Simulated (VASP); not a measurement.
Wanted: the native input for a VASP 6.6.1 run.

- Task: single point
- Functional: PBE
- Potentials or basis: VASP PAW PBE potentials, release 64 (Mg, Se)
- Cutoff: 600 eV
- k mesh: 4 × 4 × 4
- Occupations: gaussian, width 0.2 eV
- Spin: no spin polarisation
- Dipole correction: no
- Further INCAR settings: ALGO = Normal; EDIFF = 1e-06; NBANDS = 20

The structure of Mg5Se2 lies in POSCAR:

```
Mg5Se2
1.0
   -3.5592210606      3.5592210606      3.8477982956
    3.5592210606     -3.5592210606      3.8477982956
    3.5592210606      3.5592210606     -3.8477982956
Mg Se
5 2
Direct
    0.6235736406      0.2221775203      0.8457511608
    0.3764263594      0.7778224797      0.1542488392
    0.7778224797      0.6235736406      0.4013961203
    0.2221775203      0.3764263594      0.5986038797
    0.0000000000      0.0000000000      0.0000000000
    0.2500000000      0.7500000000      0.5000000000
    0.7500000000      0.2500000000      0.5000000000
```

The cell was generated, and may not be a known phase.

One way to write it, as run:

INCAR

```
ALGO = Normal
EDIFF = 1E-6
ENCUT = 600
GGA = PE
GGA_COMPAT = F
ISIF = 2
ISMEAR = 0
LASPH = T
LCHARG = F
LREAL = F
LWAVE = F
NBANDS = 20
NELM = 120
PREC = Accurate
SIGMA = 0.2
```

KPOINTS

```
k-points
0
Gamma
  4 4 4
```

Potentials or basis: VASP PAW PBE potentials, release 64 (Mg, Se).

Run with:

```bash
$ cat potpaw_PBE.64/Mg/POTCAR potpaw_PBE.64/Se/POTCAR > POTCAR
$ mpirun -np 1 vasp_std > vasp.out
```

Results of the run:

| Property | Result |
| --- | --- |
| Pressure | 0.1 GPa |
| Largest force | 0.017 eV/Å |
| Band gap on the k mesh | zero (bands 11 and 12 overlap by 1.35 eV) |

Wall time 54 s on 1 thread of Intel(R) Xeon(R) Processor (Emerald Rapids) (shared host), peak memory 0.41 GiB.
